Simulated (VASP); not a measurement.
Here is a VASP 6.6.1 calculation.

File INCAR:

```
ALGO     = Normal         # electronic algorithm
EDIFF    = 1E-7           # SCF threshold, eV
EDIFFG   = -0.01          # ionic threshold
ENCUT    = 600            # plane-wave cutoff, eV
GGA      = PE             # functional
IBRION   = 2              # ionic algorithm
ISIF     = 3              # what is computed and relaxed
ISMEAR   = 0              # smearing method
LASPH    = T              # aspherical terms in the spheres
LCHARG   = F              # write CHGCAR
LREAL    = F              # projectors in reciprocal space
LWAVE    = F              # write WAVECAR
NELM     = 100            # most SCF steps
NSW      = 100            # ionic steps
PREC     = Accurate       # precision mode
SIGMA    = 0.1            # smearing width, eV
```

Contents of KPOINTS:

```
k-points
0
Gamma
  10 10 4
```

POSCAR

```
Si3B5
1.0
    3.1832482631      0.0000000000      0.0000000000
    0.0000000000      3.1832482631      0.0000000000
    0.0000000000      0.0000000000      9.0416885361
Si B
3 5
Direct
    0.0000000000      0.0000000000      0.0000000000
    0.5000000000      0.0000000000      0.1921079616
    0.0000000000      0.5000000000      0.8078920384
    0.5000000000      0.5000000000      0.6718815223
    0.5000000000      0.5000000000      0.3281184777
    0.0000000000      0.5000000000      0.3951725942
    0.0000000000      0.0000000000      0.5000000000
    0.5000000000      0.0000000000      0.6048274058
```

Potentials or basis: VASP PAW PBE potentials, release 64 (Si, B).

Run with:

```console
$ cat potpaw_PBE.64/Si/POTCAR potpaw_PBE.64/B/POTCAR > POTCAR
$ mpirun -np 1 vasp_std > vasp.out
```

Question: What does it give for the relaxed volume?

Answer: 11.48 Å³/atom.

Question: What does it give for the band gap on the k mesh?

Answer: Zero (an odd number of electrons rules out a gap without spin polarisation).

Question: Estimate the relaxed cell.

Answer: a = 3.180 Å, b = 3.180 Å, c = 9.080 Å, α = 90.00°, β = 90.00°, γ = 90.00°.

Question: What does it give for the space group after relaxing (to 0.1 Å)?

Answer: P-4m2 (No. 115).

Step by step:
```tsv
step	energy change (eV)	largest force (eV/Å)	pressure (GPa)	volume (Å³)
1	0.0000	0.1824	0.26	91.62
2	-0.0067	0.0865	-0.03	91.86
3	-0.0072	0.0567	-0.14	91.95
4	-0.0077	0.0351	0.05	91.82
5	-0.0078	0.0307	0.20	91.72
6	-0.0080	0.0077	0.00	91.85
```

Caveat: an odd number of electrons without spin polarisation forces a metal; a magnetic or distorted state may lie lower.

Timing: the PBE cell relaxation behind this (8 atoms in its input) took 4 min of wall time on one MPI rank of Intel Xeon 6975P-C (Granite Rapids). The host was shared, so the time is rough.
